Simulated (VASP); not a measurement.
Set up this calculation in VASP 6.6.1, as the native input.

```yaml
Task: single point
Functional: r2SCAN
Dispersion: D3(BJ)
Potentials_or_basis: VASP PAW PBE potentials, release 64 (N, O, C)
Cutoff: 580 eV
k_mesh: 1 × 1 × 1
Occupations: fermi-dirac, width 0.05 eV
Spin: no spin polarisation
Dipole_correction: no
Further_INCAR_settings: ALGO = Normal; EDIFF = 1e-06; NBANDS = 54
```

System: CN2O.

```
N O C
1.0
     7.74175    0.00000    0.00000
     0.00000    7.74175    0.00000
     0.00000    0.00000    7.74175
N O C
8 4 4
Direct
  0.98113 0.94602 0.96868
  0.00039 0.92928 0.83092
  0.00733 0.39941 0.70245
  0.88977 0.38779 0.61888
  0.88692 0.66703 0.30813
  0.84805 0.60387 0.18483
  0.45827 0.09400 0.77464
  0.59208 0.05983 0.75157
  0.42573 0.66105 0.88578
  0.26141 0.82308 0.33919
  0.26369 0.22857 0.11681
  0.68637 0.17717 0.26768
  0.51208 0.55287 0.84535
  0.35292 0.71213 0.31742
  0.21947 0.30750 0.23567
  0.62011 0.06235 0.21268
```

These files were run (other wordings do the same):

POSCAR

```
CN2O
1.0
    7.7417530000      0.0000000000      0.0000000000
    0.0000000000      7.7417530000      0.0000000000
    0.0000000000      0.0000000000      7.7417530000
N O C
8 4 4
Direct
   -0.0188716948     -0.0539800224     -0.0313236550
    0.0003875091     -0.0707204169     -0.1690831521
    1.0073299936      0.3994056643      0.7024507240
    0.8897726393      0.3877933073      0.6188779208
    0.8869179887      0.6670323892      0.3081343463
    0.8480508226      0.6038684003      0.1848289399
    0.4582683018      0.0939967989      0.7746436757
    0.5920752057      0.0598314103      0.7515739652
    0.4257304515      0.6610518315      0.8857812953
    0.2614136617      0.8230823174      0.3391867449
    0.2636870487      0.2285658042      0.1168081699
    0.6863690950      0.1771691760      0.2676783927
    0.5120804035      0.5528721983      0.8453511756
    0.3529174852      0.7121255354      0.3174216486
    0.2194722565      0.3075014147      0.2356701383
    0.6201050331      0.0623502196      0.2126779297
```

INCAR.step1

```
ALGO = Normal
EDIFF = 1E-5
ENCUT = 580
GGA = PE
GGA_COMPAT = F
ISMEAR = -1
LASPH = T
LCHARG = F
LREAL = F
LWAVE = T
NBANDS = 54
NELM = 120
PREC = Accurate
SIGMA = 0.05
```

INCAR.step2

```
ALGO = Normal
EDIFF = 1E-6
ENCUT = 580
GGA_COMPAT = F
ISIF = 2
ISMEAR = -1
ISTART = 1
IVDW = 12
LASPH = T
LCHARG = F
LMIXTAU = T
LREAL = F
LWAVE = F
METAGGA = R2SCAN
NBANDS = 54
NELM = 120
PREC = Accurate
SIGMA = 0.05
VDW_A1 = 0.49484001
VDW_A2 = 5.73083694
VDW_S6 = 1.0
VDW_S8 = 0.78981345
```

KPOINTS

```
k-points
0
Gamma
  1 1 1
```

Potentials or basis: VASP PAW PBE potentials, release 64 (N, O, C).

Launch:

```bash
$ cat potpaw_PBE.64/N/POTCAR potpaw_PBE.64/O/POTCAR potpaw_PBE.64/C/POTCAR > POTCAR
$ cp INCAR.step1 INCAR
$ mpirun -np 1 vasp_gam > vasp.out
$ cp INCAR.step2 INCAR
$ mpirun -np 1 vasp_gam > vasp.out
```

Results of the run:

```
Pressure                   : 0.8 GPa
Largest force              : 3.886 eV/Å
Dispersion energy per atom : -0.023 eV
```

Caveat: the k points lie up to 0.81 Å⁻¹ apart, too coarse for converged energies, forces and pressures; the standard files for N, O and F lose accuracy on very short bonds; the PAW data sets were made with another functional, which shifts forces and pressure a little.

Run time: 3.5 min on 1 thread of Intel Xeon 8481C (shared host), peak memory 0.61 GiB.
